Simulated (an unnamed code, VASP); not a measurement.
# Two plane-wave programs on TePb

```
CELL_PARAMETERS angstrom
0.00000 3.16504 3.16504
3.16504 0.00000 3.16504
3.16504 3.16504 0.00000
ATOMIC_POSITIONS crystal
Pb 0.00000 0.00000 0.00000
Te 0.50000 0.50000 0.50000
```

Alike in both runs: task single point; functional r2SCAN; dispersion D3(BJ); k mesh 7 × 7 × 7; occupations fermi-dirac, width 0.05 eV; no spin polarisation.

|  | VASP | unnamed code |
| --- | --- | --- |
| version | VASP 6.6.1 | unnamed code |
| potentials or method | VASP PAW PBE potentials, release 64 (Pb_d, Te) | unnamed-code PAW |
| plane-wave cutoff (eV) | 520 | 500 |
| valence electrons in the cell | 20 | 30 |

|  | VASP | unnamed code | unnamed code less VASP |
| --- | --- | --- | --- |
| pressure (GPa) | 3.9 | 3.9 | -0.01 |

VASP's potentials were made for PBE, not for r2SCAN. VASP's potentials hold 20 valence electrons a cell and the unnamed code's 30, so a difference there can come from the potentials and not from the codes.

Spin-orbit coupling is off throughout.

How long it took:

|  | VASP | unnamed code |
| --- | --- | --- |
| wall time | not given | 2.7 s |
| run on | 1 core | 2 threads |
| processor | Intel Xeon 6975P-C (Granite Rapids) | Arm Neoverse V2 |
| launch command | `mpirun -np 1 vasp_std > vasp.out` | `dft run input.yaml --threads 2 --pin off --max-ram 5120MiB --backend cpu --events-out ev --progress --plain --runs-dir out` |

Each time is that of a single run on a host shared with other jobs, which can slow it. A run may also have computed things that aren't shown. The unnamed code was a development build.
